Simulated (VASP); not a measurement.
# InBi in VASP: notebook

Aim: see how the results for InBi move with the level of theory and the settings. Levels: PBE, r2SCAN. Tasks: single point.

Program: VASP 6.6.1. These are calculated values, not measurements. Logs are shortened: lines on timing, memory, paths and dates and some standing lists are left out, and cuts for length are marked.

## (1) The cell of the first run

The cell holds a slab with vacuum, 2 atoms: a = 4.749 Å, b = 4.749 Å, c = 24.600 Å, α = 90.00°, β = 90.00°, γ = 120.00°.

## (2) Single point, PBE

Contents of INCAR:

```
SYSTEM = InBi
PREC     = Accurate       ! precision mode
ENCUT    = 400            ! plane-wave cutoff, eV
EDIFF    = 1E-6           ! SCF threshold, eV
ISMEAR   = 0              ! smearing method
SIGMA    = 0.01           ! smearing width, eV
LREAL    = .False.        ! projectors in reciprocal space
LASPH    = .True.         ! aspherical terms in the spheres
NELM     = 120            ! most SCF steps
ALGO     = Normal         ! electronic algorithm
ISIF     = 2              ! what is computed and relaxed
LWAVE    = .False.        ! write WAVECAR
LCHARG   = .False.        ! write CHGCAR
LDIPOL   = .True.       
IDIPOL   = 3            
DIPOL    = 0.5 0.5 0.333
GGA      = PE             ! functional
NBANDS   = 21             ! bands
GGA_COMPAT= .False.      
NELMDL   = -8
```

Contents of KPOINTS:

```
regular mesh
0
Gamma
  6 6 1
  0 0 0
```

Contents of POSCAR:

```
InBi
1.0
    4.7487227026      0.0000000000      0.0000000000
   -2.3743613513      4.1125144960      0.0000000000
    0.0000000000      0.0000000000     24.6000000000
In Bi
1 1
Direct
    0.3333333333      0.6666666667      0.3163807711
    0.6666666667      0.3333333333      0.3502858956
```

Potentials or basis: VASP PAW PBE potentials, release 64 (In_d, Bi_d).

Started as:

```
$ cat potpaw_PBE.64/In_d/POTCAR potpaw_PBE.64/Bi_d/POTCAR > POTCAR
$ mpirun -np 1 vasp_std > vasp.out
```

OUTCAR:

```text
SYSTEM = InBi
   PREC = Accurate
   ENCUT = 400
   EDIFF = 1E-6
   ISMEAR = 0
   LREAL = .False.
   LASPH = .True.
   NELM = 120
   ISIF = 2
   GGA = PE
   NELMDL = -8

 ion  position               nearest neighbor table
   1  0.333  0.667  0.316-   2 2.87   2 2.87   2 2.87
   2  0.667  0.333  0.350-   1 2.87   1 2.87   1 2.87

  LATTYP: Found a hexagonal cell.
 ALAT       =     4.7487227026
 C/A-ratio  =     5.1803403864

  Lattice vectors:

 A1 = (   4.7487227026,   0.0000000000,   0.0000000000)
 A2 = (  -2.3743613513,   4.1125144960,   0.0000000000)
 A3 = (   0.0000000000,   0.0000000000,  24.6000000000)

Analysis of symmetry for initial positions (statically):
=====================================================================
 Subroutine PRICEL returns:
 Original cell was already a primitive cell.

 Routine SETGRP: Setting up the symmetry group for a
 hexagonal supercell.

 Subroutine GETGRP returns: Found  6 space group operations
 (whereof  6 operations were pure point group operations)
 out of a pool of 24 trial point group operations.

The static configuration has the point symmetry C_3v.

Analysis of symmetry for dynamics (positions and initial velocities):
=====================================================================
 Subroutine PRICEL returns:
 Original cell was already a primitive cell.

 Routine SETGRP: Setting up the symmetry group for a
 hexagonal supercell.

 Subroutine GETGRP returns: Found  6 space group operations
 (whereof  6 operations were pure point group operations)
 out of a pool of 24 trial point group operations.

The dynamic configuration has the point symmetry C_3v.

 Subroutine INISYM returns: Found  6 space group operations
 (whereof  6 operations are pure point group operations),
 and found     1 'primitive' translations

----------------------------------------------------------------------------------------

                                     Primitive cell

  volume of cell :     480.4181

  direct lattice vectors                    reciprocal lattice vectors
     4.748722703  0.000000000  0.000000000     0.210582943  0.121580119  0.000000000
    -2.374361351  4.112514496  0.000000000     0.000000000  0.243160237  0.000000000
     0.000000000  0.000000000 24.600000000     0.000000000  0.000000000  0.040650407

  length of vectors
     4.748722703  4.748722703 24.600000000     0.243160237  0.243160237  0.040650407

  position of ions in fractional coordinates (direct lattice)
     0.333333333  0.666666667  0.316380771
     0.666666667  0.333333333  0.350285896

  ion indices of the primitive-cell ions
   primitive index   ion index
                 1           1
                 2           2

----------------------------------------------------------------------------------------

 KPOINTS: regular mesh

Automatic generation of k-mesh.
 Grid dimensions read from file:
 generate k-points for:    6    6    1

 Generating k-lattice:

  Cartesian coordinates                     Fractional coordinates (reciprocal lattice)
     0.035097157  0.020263353  0.000000000     0.166666667  0.000000000  0.000000000
     0.000000000  0.040526706  0.000000000     0.000000000  0.166666667  0.000000000
     0.000000000  0.000000000  0.040650407     0.000000000  0.000000000  1.000000000

  Length of vectors
     0.040526706  0.040526706  0.040650407

  Shift w.r.t. Gamma in fractional coordinates (k-lattice)
     0.000000000  0.000000000  0.000000000

 Subroutine IBZKPT returns following result:
 ===========================================

 Found      7 irreducible k-points:

 Following reciprocal coordinates:
            Coordinates               Weight
  0.000000  0.000000  0.000000      1.000000
  0.166667  0.000000  0.000000      6.000000
  0.333333 -0.000000  0.000000      6.000000
  0.500000  0.000000  0.000000      3.000000
  0.166667  0.166667  0.000000      6.000000
  0.333333  0.166667  0.000000     12.000000
  0.333333  0.333333  0.000000      2.000000
   k-points           NKPTS =      7   k-points in BZ     NKDIM =      7   number of bands    NBANDS=     21
   number of dos      NEDOS =    301   number of ions     NIONS =      2
   total plane-waves  NPLWV = 163840
   dimension x,y,z NGX =    32 NGY =   32 NGZ =  160
   dimension x,y,z NGXF=    64 NGYF=   64 NGZF=  320
   ions per type =               1   1
   NGX,Y,Z   is equivalent  to a cutoff of  11.20, 11.20, 10.81 a.u.
   NGXF,Y,Z  is equivalent  to a cutoff of  22.41, 22.41, 21.63 a.u.
 SYSTEM =  InBi
   PREC   = accura    normal or accurate (medium, high low for compatibility)
   ISTART =      0    job   : 0-new  1-cont  2-samecut
   ICHARG =      2    charge: 1-file 2-atom 10-const
   ISPIN  =      1    spin polarized calculation?
   LNONCOLLINEAR =      F non collinear calculations
   LSORBIT =      F    spin-orbit coupling
   LASPH  =      T    aspherical Exc in radial PAW
   ENCUT  =  400.0 eV  29.40 Ry    5.42 a.u.   7.74  7.74 40.12*2*pi/ulx,y,z
   NELM   =    120;   NELMIN=  2; NELMDL= -8     # of ELM steps
   EDIFF  = 0.1E-05   stopping-criterion for ELM
   LREAL  =      F    real-space projection
   EDIFFG = 0.1E-04   stopping-criterion for IOM
   NSW    =      0    number of steps for IOM
   IBRION =     -1    ionic relax: 0-MD 1-quasi-New 2-CG
   NFREE  =      0    steps in history (QN), initial steepest desc. (CG)
   ISIF   =      2    stress and relaxation
   ISYM   =      2    0-nonsym 1-usesym 2-fastsym
   POTIM  = 0.5000    time-step for ionic-motion
   TEBEG  =    0.0;   TEEND  =   0.0 temperature during run
   PSTRESS=    0.0 pullay stress
   NELECT =      28.0000    total number of electrons
   NUPDOWN=      -1.0000    fix difference up-down
   EMIN   =  10.00;   EMAX   =-10.00  energy-range for DOS
   EFERMI =   0.00;   METHOD = LEGACY
   ISMEAR =     0;   SIGMA  =   0.01  broadening in eV -4-tet -1-fermi 0-gaus
   EFERMI_NEDOS =   21; number of points for ismear=-14 and -15
   IALGO  =     38    algorithm
   IMIX   =      4    mixing-type and parameters
     AMIX     =   0.40;   BMIX     =  1.00
     AMIX_MAG =   1.60;   BMIX_MAG =  1.00
  volume/ion in A,a.u.               =     240.21      1621.01
  Fermi-wavevector in a.u.,A,eV,Ry     =   0.634728  1.199462  5.481512  0.402880
  Thomas-Fermi vector in A             =   1.698822
   LORBIT       =      0    0 simple, 1 ext, 2 COOP (PROOUT), +10 PAW based schemes
   GGA     = PE    functional components
   LHFCALC =     F    Hartree Fock is set to
   AEXX    =    0.0000 exact exchange contribution
   IVDW    =     0    specifies the selected vdW correction
   LEPSILON=     F    determine dielectric tensor
   LRPA    =     F    only Hartree local field effects (RPA)
 non-spin polarized calculation
 Gauss-broadening in eV      SIGMA  =   0.01
  energy-cutoff  :      400.00
  volume of cell :      480.42
 maximum number of plane-waves:      8760
 NGX is ok and might be reduce to    32
   NGX = 15   NGY = 15   NGZ = 81

 dipolmoment           0.000000      0.000000     -0.000001 electrons x Angstroem

 number of electron      28.0000016 magnetization

 dipolmoment           0.000000      0.000000      0.041303 electrons x Angstroem

 Free energy of the ion-electron system (eV)
  ---------------------------------------------------
  ext. energy  EPLUGINS =         0.00000000
  ---------------------------------------------------
  free energy    TOTEN  =        -5.77132796 eV

  energy without entropy =       -5.77132796  energy(sigma->0) =       -5.77132796

 E-fermi :  -2.9182     XC(G=0):  -1.8388

 val. band max:       -3.0372138065   @ k =   0.0000   0.0000   0.0000
 cond. band min:      -2.8601622006   @ k =   0.0000   0.0000   0.0000
 fundamental gap:      0.1770516059
 Fermi energy:        -2.9181704282

 k-point     1 :       0.0000    0.0000    0.0000
  band No.  band energies     occupation
      1     -25.0228      2.00000
      2     -25.0228      2.00000
      3     -24.9887      2.00000
      4     -24.9797      2.00000
      5     -24.9797      2.00000
      6     -17.4318      2.00000
[... 13 lines left out ...]
     20       1.3341      0.00000
     21       1.7725      0.00000

 k-point     2 :       0.1667    0.0000    0.0000
  band No.  band energies     occupation
      1     -25.0234      2.00000
      2     -25.0220      2.00000
      3     -24.9881      2.00000
      4     -24.9800      2.00000
      5     -24.9793      2.00000
      6     -17.4280      2.00000
[... 13 lines left out ...]
     20       1.6610      0.00000
     21       1.9151      0.00000

 k-point     3 :       0.3333   -0.0000    0.0000
  band No.  band energies     occupation
      1     -25.0247      2.00000
      2     -25.0204      2.00000
      3     -24.9868      2.00000
      4     -24.9805      2.00000
      5     -24.9784      2.00000
      6     -17.4222      2.00000
[... 13 lines left out ...]
     20       2.7846      0.00000
     21       2.8520      0.00000

 k-point     4 :       0.5000    0.0000    0.0000
  band No.  band energies     occupation
      1     -25.0253      2.00000
      2     -25.0196      2.00000
      3     -24.9862      2.00000
      4     -24.9807      2.00000
      5     -24.9780      2.00000
      6     -17.4208      2.00000
[... 13 lines left out ...]
     20       3.1060      0.00000
     21       3.3323      0.00000

 k-point     5 :       0.1667    0.1667    0.0000
  band No.  band energies     occupation
      1     -25.0240      2.00000
      2     -25.0212      2.00000
      3     -24.9872      2.00000
      4     -24.9802      2.00000
      5     -24.9788      2.00000
      6     -17.4229      2.00000
[... 13 lines left out ...]
     20       2.2300      0.00000
     21       2.4490      0.00000

 k-point     6 :       0.3333    0.1667    0.0000
  band No.  band energies     occupation
      1     -25.0245      2.00000
      2     -25.0205      2.00000
      3     -24.9863      2.00000
      4     -24.9803      2.00000
      5     -24.9784      2.00000
      6     -17.4189      2.00000
[... 13 lines left out ...]
     20       3.0247      0.00000
     21       3.2071      0.00000

 k-point     7 :       0.3333    0.3333    0.0000
  band No.  band energies     occupation
      1     -25.0236      2.00000
      2     -25.0213      2.00000
      3     -24.9860      2.00000
      4     -24.9797      2.00000
      5     -24.9789      2.00000
      6     -17.4163      2.00000
[... 13 lines left out ...]
     20       3.1362      0.00000
     21       3.2744      0.00000

------------------------ aborting loop because EDIFF is reached ----------------------------------------

 vacuum level on the upper side and lower side of the slab       (xc-potential included)         0.180        -0.193

  FORCE on cell =-STRESS in cart. coord.  units (eV):
  Direction    XX          YY          ZZ          XY          YZ          ZX
  --------------------------------------------------------------------------------------
  -------------------------------------------------------------------------------------
  Total        0.7173402      0.7173402      0.0831295      0.0000000     -0.0000000      0.0000000
  in kB        2.3923041      2.3923041      0.2772340      0.0000000     -0.0000000      0.0000000
  external PRESSURE =       1.6872807 kB  Pullay stress =       0.0000000 kB

 VOLUME and BASIS-vectors are now :
 -----------------------------------------------------------------------------
  energy-cutoff  :      400.00
  volume of cell :      480.42
      direct lattice vectors                 reciprocal lattice vectors
     4.748722703  0.000000000  0.000000000     0.210582943  0.121580119  0.000000000
    -2.374361351  4.112514496  0.000000000     0.000000000  0.243160237  0.000000000
     0.000000000  0.000000000 24.600000000     0.000000000  0.000000000  0.040650407

 POSITION                                       TOTAL-FORCE (eV/Angst)
 -----------------------------------------------------------------------------------
     -0.00000      2.74168      7.78297        -0.000000      0.000000     -0.149736
      2.37436      1.37084      8.61703         0.000000     -0.000000      0.149736
 -----------------------------------------------------------------------------------
    total drift:                               -0.000001      0.000000     -0.001304

  FREE ENERGIE OF THE ION-ELECTRON SYSTEM (eV)
  ---------------------------------------------------
  free  energy   TOTEN  =        -5.7713279581 eV

  energy  without entropy=       -5.7713279581  energy(sigma->0) =       -5.77132796

 vacuum level on the upper side and lower side of the slab         1.567         1.179
```

It took 97 s on 1 thread of Intel Xeon (Emerald Rapids), shared host; peak memory 0.42 GiB.

Results:

- Free energy: -5.7713 eV
- Largest force: 0.150 eV/Å

Forces on the atoms (eV/Å):
```
In   0.000  0.000 -0.150
Bi   0.000  0.000  0.150
```

Levels at points of the mesh, in eV from the Fermi level:
```csv
k point,band 10,band 11,band 12,band 13,band 14,band 15,band 16,band 17,band 18,band 19
"(0.00, 0.00, 0.00)",-14.36,-10.77,-3.07,-0.12,-0.12,0.06,2.44,3.88,3.88,4.10
"(0.50, 0.00, 0.00)",-14.33,-10.02,-5.20,-1.27,-0.87,0.93,1.94,4.78,5.56,6.00
```

Caveat: spin-orbit coupling is left out, which moves the levels of the heavy elements.

## (3) Single point, r2SCAN

POSCAR is that of step 2.

Contents of INCAR.step1:

```
SYSTEM = InBi
PREC     = Accurate       ! precision mode
ENCUT    = 440            ! plane-wave cutoff, eV
ISMEAR   = 0              ! smearing method
SIGMA    = 0.01           ! smearing width, eV
LREAL    = .FALSE.        ! projectors in reciprocal space
LASPH    = .TRUE.         ! aspherical terms in the spheres
NELM     = 120            ! most SCF steps
LDIPOL   = .TRUE.       
IDIPOL   = 3            
DIPOL    = 0.5 0.5 0.333
NBANDS   = 21             ! bands
GGA      = PE             ! functional
ALGO     = Normal         ! electronic algorithm
EDIFF    = 1E-5           ! SCF threshold, eV
LWAVE    = .TRUE.         ! write WAVECAR
LCHARG   = .FALSE.        ! write CHGCAR
GGA_COMPAT= .FALSE.      
NELMDL   = -8
```

Contents of INCAR.step2:

```
SYSTEM = InBi
PREC     = Accurate       ! precision mode
ENCUT    = 440            ! plane-wave cutoff, eV
EDIFF    = 1E-6           ! SCF threshold, eV
ISMEAR   = 0              ! smearing method
SIGMA    = 0.01           ! smearing width, eV
LREAL    = .FALSE.        ! projectors in reciprocal space
LASPH    = .TRUE.         ! aspherical terms in the spheres
NELM     = 120            ! most SCF steps
ALGO     = Normal         ! electronic algorithm
ISIF     = 2              ! what is computed and relaxed
LWAVE    = .FALSE.        ! write WAVECAR
LCHARG   = .FALSE.        ! write CHGCAR
LDIPOL   = .TRUE.       
IDIPOL   = 3            
DIPOL    = 0.5 0.5 0.333
METAGGA  = R2SCAN         ! meta-GGA
LMIXTAU  = .TRUE.       
NBANDS   = 21             ! bands
ISTART   = 1            
GGA_COMPAT= .FALSE.
```

Contents of KPOINTS:

```
regular mesh
0
G
  6 6 1
  0 0 0
```

Potentials or basis: VASP PAW PBE potentials, release 64 (In_d, Bi_d).

Started as:

```
$ cat potpaw_PBE.64/In_d/POTCAR potpaw_PBE.64/Bi_d/POTCAR > POTCAR
$ cp INCAR.step1 INCAR
$ mpirun -np 1 vasp_std > vasp.out
$ cp INCAR.step2 INCAR
$ mpirun -np 1 vasp_std > vasp.out
```

Wall time 6.8 min (1 thread of Intel Xeon 8481C, shared host); peak memory 0.49 GiB.

Results (log left out):

| Item | Value |
| --- | --- |
| Free energy | -80.4458 eV |
| Largest force | 0.005 eV/Å |
| Band gap on the k mesh | 0.44 eV |

Forces in eV/Å, atoms in the order of the input:
```
In   0.000  0.000  0.005
Bi   0.000  0.000 -0.005
```

Levels at points of the mesh, in eV from the valence-band top:
```
           k point  band 10  band 11  band 12  band 13  band 14  band 15  band 16  band 17  band 18  band 19
(0.00, 0.00, 0.00)   -14.72   -11.01    -2.95     0.00     0.00     0.44     2.91     4.31     4.31     4.56
(0.50, 0.00, 0.00)   -14.69   -10.21    -5.20    -1.20    -0.76     1.23     2.36     5.38     6.23     6.54
```

Caveat: the PAW data sets were made with another functional, which shifts forces and pressure a little; spin-orbit coupling is left out, which moves the levels of the heavy elements.
